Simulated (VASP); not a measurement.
Input of a VASP 6.6.1 run:

Contents of INCAR:

```
SYSTEM = Cu3SeCl
  PREC = Accurate
  ENCUT = 600
  EDIFF = 1E-6
  ISMEAR = -1
  SIGMA = 0.15
  LREAL = .FALSE.
  LASPH = .TRUE.
  NELM = 120
  ALGO = Normal
  ISIF = 2
  LWAVE = .FALSE.
  LCHARG = .FALSE.
  GGA = PE
  IVDW = 12
  NBANDS = 31
  GGA_COMPAT = .FALSE.
```

File KPOINTS:

```
regular mesh
0
G
  8 8 8
  0 0 0
```

Contents of POSCAR:

```
Cu3SeCl
1.0
    4.4146000000      0.0000000000      0.0000000000
    0.0000000000      4.4146000000      0.0000000000
    0.0000000000      0.0000000000      4.4146000000
Se Cl Cu
1 1 3
Direct
    0.0000000000      0.0000000000      0.0000000000
    0.5000000000      0.5000000000      0.5000000000
    0.5000000000      0.5000000000      0.0000000000
    0.5000000000      0.0000000000      0.5000000000
    0.0000000000      0.5000000000      0.5000000000
```

Potentials or basis: VASP PAW PBE potentials, release 64 (Se, Cl, Cu).

Command:

```sh
$ cat potpaw_PBE.64/Se/POTCAR potpaw_PBE.64/Cl/POTCAR potpaw_PBE.64/Cu/POTCAR > POTCAR
$ mpirun -np 1 vasp_std > vasp.out
```

**Question.** Estimate the band gap on the k mesh.

**Answer.** Zero (bands 23 and 24 overlap by 0.11 eV).

**Question.** Estimate the dispersion energy per atom.

**Answer.** -0.382 eV.

Caveat: semilocal functionals underestimate gaps, and a narrow one can read as zero. With open d or f shells a metallic result of PBE can be an artefact of self-interaction; +U or a hybrid may open a gap.

Timing: the PBE+D3(BJ) single point behind this (5 atoms in its input) took 2.6 min of wall time on one MPI rank of Intel Xeon 8481C. The host was shared with other jobs, which can slow a run.
